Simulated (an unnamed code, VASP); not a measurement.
**One calculation of BiTe, two programs**

File INCAR:

```
ALGO     = Normal         # electronic algorithm
EDIFF    = 1E-6           # SCF threshold, eV
ENCUT    = 520            # plane-wave cutoff, eV
GGA      = PE             # functional
ISIF     = 2              # what is computed and relaxed
ISMEAR   = 0              # smearing method
LASPH    = T              # aspherical terms in the spheres
LCHARG   = F              # write CHGCAR
LREAL    = F              # projectors in reciprocal space
LWAVE    = F              # write WAVECAR
NBANDS   = 18             # bands
NELM     = 60             # most SCF steps
PREC     = Accurate       # precision mode
SIGMA    = 0.15           # smearing width, eV
```

File KPOINTS:

```
k-points
0
Gamma
  12 12 12
```

POSCAR

```
BiTe
1.0
    2.3895348533      1.3987509848      3.2930648768
   -2.4558806924      1.3987509848      3.3415190322
   -0.0331729195     -2.7975019696      3.3172919545
Bi Te
1 1
Direct
    0.5000000000      0.5000000000      0.5000000000
    0.0000000000      0.0000000000      0.0000000000
```

Input for the unnamed code:

```yaml
crystal:
  lattice:
    - [2.3895348533, 1.3987509848, 3.2930648768]
    - [-2.4558806924, 1.3987509848, 3.3415190322]
    - [-0.0331729195, -2.7975019696, 3.3172919545]
  atoms:
    - { symbol: Bi, position: [0.5, 0.5, 0.5] }
    - { symbol: Te, position: [0.0, 0.0, 0.0] }
basis:
  ecutwfc: 420
kpoints:
  mp_grid: { grid: [12, 12, 12] }
hamiltonian:
  xc: pbe
scf:
  occupations: { method: gaussian, width: 0.15 }
output:
  forces: true
  stress: true
  eigenvalues: true
  write_density: true
  write_potential: true
  elf: true
  volumetric_format: npy
```

Change from the starting cell: strain -0.0200 x Voigt [0, 0, 0, 0, 1, 0], atoms carried along.

Alike in both runs: task single point; functional PBE; k mesh 12 × 12 × 12; occupations gaussian, width 0.15 eV; no spin polarisation.

|  | VASP | unnamed code |
| --- | --- | --- |
| version | VASP 6.6.1 | unnamed code |
| potentials or method | VASP PAW PBE potentials, release 64 (Bi_d, Te) | scalar-relativistic, plane waves, PAW |
| plane-wave cutoff (eV) | 520 | 420 |
| valence electrons in the cell | 21 | 31 |

VASP gave:

- gap on the k mesh at the Fermi level (eV): none
- pressure (GPa): -0.1
- traceless stress, the component that is largest in VASP (GPa): 0.53

**Question.** Estimate the unnamed code's values.

**Answer.** gap on the k mesh at the Fermi level (eV): none; pressure (GPa): 0.0; traceless stress, the component that is largest in VASP (GPa): 0.53.

A gap of «none» marks a metal or a gap that the smearing closes. The functional is the same, so the differences come from potentials, cutoffs and numerics. VASP's potentials hold 21 valence electrons a cell and the unnamed code's 31, so a difference there can come from the potentials and not from the codes.

Spin-orbit coupling is off throughout.

Cost of the runs:

- unnamed code: 72 s of wall time on 1 thread of an Arm Neoverse V2, started by `dft run input.yaml --threads 1 --pin off --max-ram 2560MiB --backend cpu --events-out ev --progress --plain --runs-dir out`.

Each time is that of a single run on a host shared with other jobs, which can slow it. A run may also have computed things that aren't shown. The unnamed code was a development build.
